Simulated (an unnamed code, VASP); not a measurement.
# Two plane-wave programs on AlCu3

```
Al Cu
1.0
     3.68693    0.00000    0.00000
     0.00000    3.68693    0.00000
     0.00000    0.00000    3.68693
Al Cu
1 3
Direct
  0.00000 0.00000 0.00000
  0.50000 0.50000 0.00000
  0.50000 0.00000 0.50000
  0.00000 0.50000 0.50000
```

Alike in both runs: task single point; functional r2SCAN; k mesh 12 × 12 × 12; occupations gaussian, width 0.1 eV; no spin polarisation.

|  | VASP | unnamed code |
| --- | --- | --- |
| version | VASP 6.6.1 | unnamed code |
| potentials or method | VASP PAW PBE potentials, release 64 (Al, Cu), cutoff 520 eV | scalar-relativistic, plane waves, PAW |
| valence electrons in the cell | 36 | 60 |

```csv
,VASP,unnamed code,unnamed code less VASP
gap on the k mesh at the Fermi level (eV),none,none,-
pressure (GPa),-4.7,-5.1,-0.39
```

VASP's potentials were made for PBE, not for r2SCAN. A gap of «none» marks a metal or a gap that the smearing closes. VASP's potentials hold 36 valence electrons a cell and the unnamed code's 60, so a difference there can come from the potentials and not from the codes.

Cost of the runs:

- unnamed code: 72 s of wall time on 1 thread of an Intel Xeon Platinum 8259CL (Skylake/Cascade Lake), started by `dft run input.yaml --threads 1 --pin off --max-ram 2560MiB --backend cpu --events-out ev --progress --plain --runs-dir out`.

Each run was timed once on a shared host, so it is rough. A time includes anything else that the run computed. The unnamed code was a development build. These times show the scale of the cost.
